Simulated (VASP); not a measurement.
# Se (P3_121) in VASP: notebook, part 2 of 2

VASP 6.6.1.

### Step 3. Relaxation of cell and atoms, PBEsol

This run uses another cell than the first one, of 27.26 Å³/atom.

File INCAR:

```
PREC = Accurate
ENCUT = 500
EDIFF = 1E-7
ISMEAR = -1
SIGMA = 0.02
LREAL = False
LASPH = True
NELM = 120
ALGO = Normal
ISIF = 3
LWAVE = False
LCHARG = False
GGA = PS
IBRION = 2
NSW = 80
EDIFFG = -0.02
GGA_COMPAT = False
NELMIN = 4
```

File KPOINTS:

```
Automatic mesh
0
Gamma
  6 6 5
```

File POSCAR:

```
Se
1.0
    4.3662000000      0.0000000000      0.0000000000
   -2.1831000000      3.7812400000      0.0000000000
    0.0000000000      0.0000000000      4.9536000000
Se
3
Direct
    0.2254000000      0.0000000000      0.3333333333
    0.0000000000      0.2254000000      0.6666666667
    0.7746000000      0.7746000000      0.0000000000
```

Potentials or basis: VASP PAW PBE potentials, release 64 (Se).

Run with:

```
$ cat potpaw_PBE.64/Se/POTCAR > POTCAR
$ mpirun -np 1 vasp_std > vasp.out
```

OUTCAR:

```text
PREC = Accurate
   ENCUT = 500
   EDIFF = 1E-7
   ISMEAR = -1
   LREAL = False
   LASPH = True
   NELM = 120
   ISIF = 3
   GGA = PS
   IBRION = 2
   NSW = 80
   EDIFFG = -0.02
   NELMIN = 4

 ion  position               nearest neighbor table
   1  0.225  0.000  0.333-   3 2.37   2 2.37
   2  0.000  0.225  0.667-   3 2.37   1 2.37
   3  0.775  0.775  0.000-   2 2.37   1 2.37

  LATTYP: Found a hexagonal cell.
 ALAT       =     4.3662000000
 C/A-ratio  =     1.1345334616

  Lattice vectors:

 A1 = (   4.3662000000,   0.0000000000,   0.0000000000)
 A2 = (  -2.1831000000,   3.7812400000,   0.0000000000)
 A3 = (   0.0000000000,   0.0000000000,   4.9536000000)

Analysis of symmetry for initial positions (statically):
=====================================================================
 Subroutine PRICEL returns:
 Original cell was already a primitive cell.

 Routine SETGRP: Setting up the symmetry group for a
 hexagonal supercell.

 Subroutine GETGRP returns: Found  6 space group operations
 (whereof  2 operations were pure point group operations)
 out of a pool of 24 trial point group operations.

The static configuration has the point symmetry C_2 .
 The point group associated with its full space group is D_3 .

Analysis of symmetry for dynamics (positions and initial velocities):
=====================================================================
 Subroutine PRICEL returns:
 Original cell was already a primitive cell.

 Routine SETGRP: Setting up the symmetry group for a
 hexagonal supercell.

 Subroutine GETGRP returns: Found  6 space group operations
 (whereof  2 operations were pure point group operations)
 out of a pool of 24 trial point group operations.

The dynamic configuration has the point symmetry C_2 .
 The point group associated with its full space group is D_3 .

 Subroutine INISYM returns: Found  6 space group operations
 (whereof  2 operations are pure point group operations),
 and found     1 'primitive' translations

----------------------------------------------------------------------------------------

                                     Primitive cell

  volume of cell :      81.7822

  direct lattice vectors                    reciprocal lattice vectors
     4.366200000  0.000000000  0.000000000     0.229032110  0.132231755  0.000000000
    -2.183100000  3.781240000  0.000000000     0.000000000  0.264463509  0.000000000
     0.000000000  0.000000000  4.953600000     0.000000000  0.000000000  0.201873385

  length of vectors
     4.366200000  4.366199898  4.953600000     0.264463503  0.264463509  0.201873385

  position of ions in fractional coordinates (direct lattice)
     0.225400000  0.000000000  0.333333333
     0.000000000  0.225400000  0.666666667
     0.774600000  0.774600000  0.000000000

  ion indices of the primitive-cell ions
   primitive index   ion index
                 1           1
                 2           2
                 3           3

----------------------------------------------------------------------------------------

 KPOINTS: Automatic mesh

Automatic generation of k-mesh.
 Grid dimensions read from file:
[... 56 lines left out ...]
   PREC   = accura    normal or accurate (medium, high low for compatibility)
   ISTART =      0    job   : 0-new  1-cont  2-samecut
   ICHARG =      2    charge: 1-file 2-atom 10-const
   ISPIN  =      1    spin polarized calculation?
   LNONCOLLINEAR =      F non collinear calculations
   LSORBIT =      F    spin-orbit coupling
   LASPH  =      T    aspherical Exc in radial PAW
   ENCUT  =  500.0 eV  36.75 Ry    6.06 a.u.   7.96  7.96  9.03*2*pi/ulx,y,z
   NELM   =    120;   NELMIN=  4; NELMDL= -5     # of ELM steps
   EDIFF  = 0.1E-06   stopping-criterion for ELM
   LREAL  =      F    real-space projection
   EDIFFG = -.2E-01   stopping-criterion for IOM
   NSW    =     80    number of steps for IOM
   IBRION =      2    ionic relax: 0-MD 1-quasi-New 2-CG
   NFREE  =      1    steps in history (QN), initial steepest desc. (CG)
   ISIF   =      3    stress and relaxation
   ISYM   =      2    0-nonsym 1-usesym 2-fastsym
   POTIM  = 0.5000    time-step for ionic-motion
   TEBEG  =    0.0;   TEEND  =   0.0 temperature during run
   PSTRESS=    0.0 pullay stress
   NELECT =      18.0000    total number of electrons
   NUPDOWN=      -1.0000    fix difference up-down
   EMIN   =  10.00;   EMAX   =-10.00  energy-range for DOS
   EFERMI =   0.00;   METHOD = LEGACY
   ISMEAR =    -1;   SIGMA  =   0.02  broadening in eV -4-tet -1-fermi 0-gaus
   EFERMI_NEDOS =   21; number of points for ismear=-14 and -15
   IALGO  =     38    algorithm
   IMIX   =      4    mixing-type and parameters
     AMIX     =   0.40;   BMIX     =  1.00
     AMIX_MAG =   1.60;   BMIX_MAG =  1.00
  volume/ion in A,a.u.               =      27.26       183.96
  Fermi-wavevector in a.u.,A,eV,Ry     =   0.988430  1.867862 13.292818  0.976995
  Thomas-Fermi vector in A             =   2.119956
   LORBIT       =      0    0 simple, 1 ext, 2 COOP (PROOUT), +10 PAW based schemes
   GGA     = PS    functional components
   LHFCALC =     F    Hartree Fock is set to
   AEXX    =    0.0000 exact exchange contribution
   IVDW    =     0    specifies the selected vdW correction
   LEPSILON=     F    determine dielectric tensor
   LRPA    =     F    only Hartree local field effects (RPA)
 conjugate gradient relaxation of ions
 non-spin polarized calculation
  energy-cutoff  :      500.00
  volume of cell :       81.78
 maximum number of plane-waves:      2094
   NGX = 15   NGY = 15   NGZ = 19

--------------------------------------- Ionic step        1  -------------------------------------------

 number of electron      18.0000004 magnetization

 Free energy of the ion-electron system (eV)
  ---------------------------------------------------
  ext. energy  EPLUGINS =         0.00000000
  ---------------------------------------------------
  free energy    TOTEN  =       -11.48585493 eV

  energy without entropy =      -11.48585493  energy(sigma->0) =      -11.48585493

------------------------ aborting loop because EDIFF is reached ----------------------------------------

  FORCE on cell =-STRESS in cart. coord.  units (eV):
  Direction    XX          YY          ZZ          XY          YZ          ZX
  --------------------------------------------------------------------------------------
  -------------------------------------------------------------------------------------
  Total       -0.0763724     -0.0763724      0.7060398      0.0000000      0.0000000      0.0000000
  in kB       -1.4961944     -1.4961943     13.8318725      0.0000000      0.0000000      0.0000000
  external PRESSURE =       3.6131613 kB  Pullay stress =       0.0000000 kB
[... 283 lines left out ...]
--------------------------------------- Ionic step        9  -------------------------------------------

 number of electron      18.0000000 magnetization

 Free energy of the ion-electron system (eV)
  ---------------------------------------------------
  ext. energy  EPLUGINS =         0.00000000
  ---------------------------------------------------
  free energy    TOTEN  =       -11.55817345 eV

  energy without entropy =      -11.55817345  energy(sigma->0) =      -11.55817345

 E-fermi :   4.1853     XC(G=0):  -9.7202

 val. band max:        3.7596487560   @ k =   0.3333   0.3333   0.4000
 cond. band min:       4.6418860312   @ k =   0.0000   0.0000   0.4000
 fundamental gap:      0.8822372752
 Fermi energy:         4.1852678540

 k-point     1 :       0.0000    0.0000    0.0000
  band No.  band energies     occupation
      1     -12.2740      2.00000
      2      -8.1843      2.00000
      3      -8.1843      2.00000
      4       0.1410      2.00000
      5       0.3885      2.00000
      6       0.3885      2.00000
      7       1.9129      2.00000
      8       1.9129      2.00000
      9       3.2346      2.00000
     10       5.2084      0.00000
     11       5.2084      0.00000
     12       5.8436      0.00000
     13      10.0587      0.00000
[... 354 lines left out ...]
  band No.  band energies     occupation
      1     -11.0835      2.00000
      2     -10.3042      2.00000
      3      -6.7971      2.00000
      4      -1.6364      2.00000
      5      -0.8132      2.00000
      6      -0.1611      2.00000
      7       1.3914      2.00000
      8       2.6411      2.00000
      9       2.7958      2.00000
     10       5.0277      0.00000
     11       6.0377      0.00000
     12       6.6320      0.00000
     13       9.6729      0.00000

 [... further k-points ...]

------------------------ aborting loop because EDIFF is reached ----------------------------------------

  FORCE on cell =-STRESS in cart. coord.  units (eV):
  Direction    XX          YY          ZZ          XY          YZ          ZX
  --------------------------------------------------------------------------------------
  -------------------------------------------------------------------------------------
  Total        0.0391164      0.0391164     -0.0528093     -0.0000000      0.0000000     -0.0000000
  in kB        0.8711080      0.8711080     -1.1760446     -0.0000000      0.0000000     -0.0000000
  external PRESSURE =       0.1887238 kB  Pullay stress =       0.0000000 kB
[... 18 lines left out ...]
  FREE ENERGIE OF THE ION-ELECTRON SYSTEM (eV)
  ---------------------------------------------------
  free  energy   TOTEN  =       -11.5581734507 eV

  energy  without entropy=      -11.5581734506  energy(sigma->0) =      -11.55817345

 reached required accuracy - stopping structural energy minimisation
```

CONTCAR:

```text
Se
   1.00000000000000
     4.0201790656768672   -0.0000000000000000   -0.0000000000000000
    -2.0100895328384336    3.4815771086348901    0.0000000000000000
    -0.0000000000000000   -0.0000000000000000    5.1401521310705185
  Se
     3
Direct
     0.2506133755145474    0.0000000000000000    0.3333333332999970
     0.9999999999993289    0.2506133755132051    0.6666666667000030
     0.7493866244861238    0.7493866244867949    0.0000000000000000

  0.00000000E+00  0.00000000E+00  0.00000000E+00
  0.00000000E+00  0.00000000E+00  0.00000000E+00
  0.00000000E+00  0.00000000E+00  0.00000000E+00
```

It took 4 min on 1 thread of Intel Xeon 8259CL, shared host; peak memory 0.2 GiB.

What came out:

| Item | Value |
| --- | --- |
| Free energy | -11.5582 eV |
| Relaxed volume | 23.98 Å³/atom |
| Relaxed cell | a = 4.020 Å, b = 4.020 Å, c = 5.140 Å, α = 90.00°, β = 90.00°, γ = 120.00° |
| Space group after relaxing (to 0.1 Å) | P3_121 (No. 152) |
| Energy gained by relaxing | 24.1 meV/atom |
| Ionic steps | 9 |
| Pressure after relaxing | 0.0 GPa |
| Largest force after relaxing | 0.012 eV/Å |
| Band gap on the k mesh | 0.88 eV (least direct gap 0.94 eV) |

Forces in eV/Å, atoms in the order of the input:
```
Se  -0.012  0.000  0.000
Se   0.006 -0.011  0.000
Se   0.006  0.011  0.000
```

Stress tensor (GPa, compression positive):
```
 0.09  0.00  0.00
 0.00  0.09  0.00
 0.00  0.00 -0.12
```

Step by step:
```tsv
step	energy change (eV)	largest force (eV/Å)	pressure (GPa)	volume (Å³)
1	0.0000	0.3313	0.36	81.78
2	-0.0097	0.0114	-1.32	82.51
3	-0.0100	0.0377	-1.07	82.40
4	-0.0234	0.0440	-0.97	80.96
5	-0.0562	0.0815	-0.36	76.71
6	-0.0479	0.1947	2.72	68.45
7	-0.0681	0.1493	0.63	73.37
8	-0.0685	0.1605	0.96	72.40
9	-0.0723	0.0123	0.02	71.94
```

Final structure:
```yaml
crystal:
  lattice:
    - [4.02018, 0.00000, 0.00000]
    - [-2.01009, 3.48158, 0.00000]
    - [0.00000, 0.00000, 5.14015]
  atoms:
    - { symbol: Se, position: [0.25061, 0.00000, 0.33333] }
    - { symbol: Se, position: [0.00000, 0.25061, 0.66667] }
    - { symbol: Se, position: [0.74939, 0.74939, 0.00000] }
```

Levels at points of the mesh, in eV from the valence-band top:
| k point | band 7 | band 8 | band 9 | band 10 | band 11 | band 12 |
| --- | --- | --- | --- | --- | --- | --- |
| (0.00, 0.00, 0.00) | -1.85 | -1.85 | -0.52 | 1.45 | 1.45 | 2.08 |
| (0.50, 0.00, 0.00) | -3.67 | -1.41 | -0.93 | 1.41 | 1.65 | 4.24 |

Caveat: the PAW data sets were made with another functional, which shifts forces and pressure a little. A k mesh can miss the band edges.
